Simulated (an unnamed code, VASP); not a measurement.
**Hf3Ta in VASP and in the unnamed code**

```
Hf Ta
1.0
     3.11737    0.00000    0.00000
    -1.55869    2.69972    0.00000
     0.00000    0.00000   23.42440
Hf Ta
3 1
Cartesian
  2.3380 0.4500 8.1002
  2.3380 0.4500 13.0056
  -0.7793 2.2498 15.3242
  -0.7793 2.2498 10.4188
```

Alike in both runs: task single point; functional LDA; k mesh 15 × 15 × 1; occupations fermi-dirac, width 0.1 eV; no spin polarisation.

|  | VASP | unnamed code |
| --- | --- | --- |
| version | VASP 6.6.1 | unnamed code |
| potentials or method | VASP PAW LDA potentials, release 64 (Hf_pv, Ta_pv), cutoff 520 eV | all-electron LAPW, scalar-relativistic |

VASP gave:

```
rms of the force components (eV/Å) : 0.244
```

Question: Which values does the unnamed code return?

Answer: rms of the force components (eV/Å): 0.250.

LDA's correlation is that of Perdew and Zunger in VASP and of Perdew and Wang (1992) in the unnamed code. The unnamed code ran all-electron here, and VASP with PAW potentials.

Neither program's run includes spin-orbit coupling.

Cost of the runs:

|  | VASP | unnamed code |
| --- | --- | --- |
| wall time | not given | 157 s |
| run on | 1 core | 1 thread |
| processor | AMD EPYC 7R13 (Zen 3) | Intel Xeon Platinum 8488C (Sapphire Rapids) |
| launch command | `mpirun -np 1 vasp_std > vasp.out` | `dft run input.yaml --threads 1 --pin off --max-ram 3584MiB --backend cpu --events-out ev --progress --plain --runs-dir out` |

Each run was timed once on a shared host, so it is rough. A time includes anything else that the run computed. The unnamed code was a development build.
